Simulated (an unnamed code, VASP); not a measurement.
# Si3Cl in VASP and in the unnamed code

```
Si Cl
1.0
     0.00000    3.19847    3.19847
     3.19847    0.00000    3.19847
     3.19847    3.19847    0.00000
Si Cl
3 1
Direct
  0.50000 0.50000 0.50000
  0.25000 0.25000 0.25000
  0.75000 0.75000 0.75000
  0.00000 0.00000 0.00000
```

Alike in both runs: functional PBE; k mesh 12 × 12 × 12; occupations gaussian, width 0.1 eV; no spin polarisation.

The unnamed code relaxed the structure, and its values are those at the end. VASP's run is a single point on that final structure, the one shown.

```csv
,VASP,unnamed code
version,VASP 6.6.1,unnamed code
potentials or method,"VASP PAW PBE potentials, release 64 (Si, Cl)","scalar-relativistic, plane waves, PAW"
plane-wave cutoff (eV),500,420
valence electrons in the cell,19,19
```

```tsv
	VASP	unnamed code	unnamed code less VASP
gap on the k mesh at the Fermi level (eV)	none	none	-
pressure (GPa)	0.0	0.0	+0.03
```

A gap of «none» marks a metal or a gap that the smearing closes.

Run times:

|  | VASP | unnamed code |
| --- | --- | --- |
| wall time | not given | 6.2 s |
| run on | 1 core | 1 thread |
| processor | Intel Xeon 8259CL | Intel Xeon 6975P-C (Granite Rapids) |
| launch command | `mpirun -np 1 vasp_std > vasp.out` | `dft run input.yaml --threads 1 --pin off --max-ram 2560MiB --backend cpu --events-out ev --progress --plain --runs-dir out` |

Each run was timed once on a host shared with other jobs, which can slow it. The unnamed code's time covers its whole relaxation, of 3 steps. The unnamed code was a development build. These times show the scale of the cost.
